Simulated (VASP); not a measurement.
Write the native input for VASP 6.6.1 that does the following.

| Quantity | Value |
| --- | --- |
| Task | relaxation of cell and atoms |
| Functional | PBE |
| Potentials or basis | VASP PAW PBE potentials, release 64 (Si, B) |
| Cutoff | 500 eV |
| k mesh | 4 × 4 × 4 |
| Occupations | gaussian, width 0.1 eV |
| Spin | no spin polarisation |
| Dipole correction | no |
| Further INCAR settings | ALGO = Normal; EDIFF = 1e-07; IBRION = 2; EDIFFG = -0.04; NSW = 90; ISIF = 3 |

The structure of Si3B lies in POSCAR:

```
Si3B
1.0
    4.4941475600      0.0000000000      0.0000000000
    0.0000000000      4.4941475600      0.0000000000
    0.0000000000      0.0000000000      4.4941475600
Si B
6 2
Direct
    0.2500000000      0.0000000000      0.5000000000
    0.5000000000      0.7500000000      0.0000000000
    0.7500000000      0.0000000000      0.5000000000
    0.5000000000      0.2500000000      0.0000000000
    0.0000000000      0.5000000000      0.7500000000
    0.0000000000      0.5000000000      0.2500000000
    0.0000000000      0.0000000000      0.0000000000
    0.5000000000      0.5000000000      0.5000000000
```

The cell was generated, and may not be a known phase.

The input as run:

INCAR

```
SYSTEM = Si3B
PREC     = Accurate       ! precision mode
ENCUT    = 500            ! plane-wave cutoff, eV
EDIFF    = 1E-7           ! SCF threshold, eV
ISMEAR   = 0              ! smearing method
SIGMA    = 0.1            ! smearing width, eV
LREAL    = .FALSE.        ! projectors in reciprocal space
LASPH    = .TRUE.         ! aspherical terms in the spheres
NELM     = 120            ! most SCF steps
ALGO     = Normal         ! electronic algorithm
ISIF     = 3              ! what is computed and relaxed
LWAVE    = .FALSE.        ! write WAVECAR
LCHARG   = .FALSE.        ! write CHGCAR
GGA      = PE             ! functional
IBRION   = 2              ! ionic algorithm
NSW      = 90             ! ionic steps
EDIFFG   = -0.04          ! ionic threshold
GGA_COMPAT= .FALSE.      
NELMIN   = 4
```

KPOINTS

```
Automatic mesh
0
G
  4 4 4
  0 0 0
```

Potentials or basis: VASP PAW PBE potentials, release 64 (Si, B).

Command:

```sh
$ cat potpaw_PBE.64/Si/POTCAR potpaw_PBE.64/B/POTCAR > POTCAR
$ mpirun -np 1 vasp_std > vasp.out
```

It gave:

```
Relaxed volume                        : 12.62 Å³/atom
Relaxed cell                          : a = 4.656 Å, b = 4.656 Å, c = 4.656 Å, α = 90.00°, β = 90.00°, γ = 90.00°
Space group after relaxing (to 0.1 Å) : Pm-3n (No. 223)
Energy gained by relaxing             : 45.3 meV/atom
Ionic steps                           : 3
Pressure after relaxing               : 0.0 GPa
Band gap on the k mesh                : zero (bands 15 and 16 overlap by 3.69 eV)
```

Wall time 26 s on 1 thread of Intel Xeon 8481C, on a shared host, peak memory 0.2 GiB.
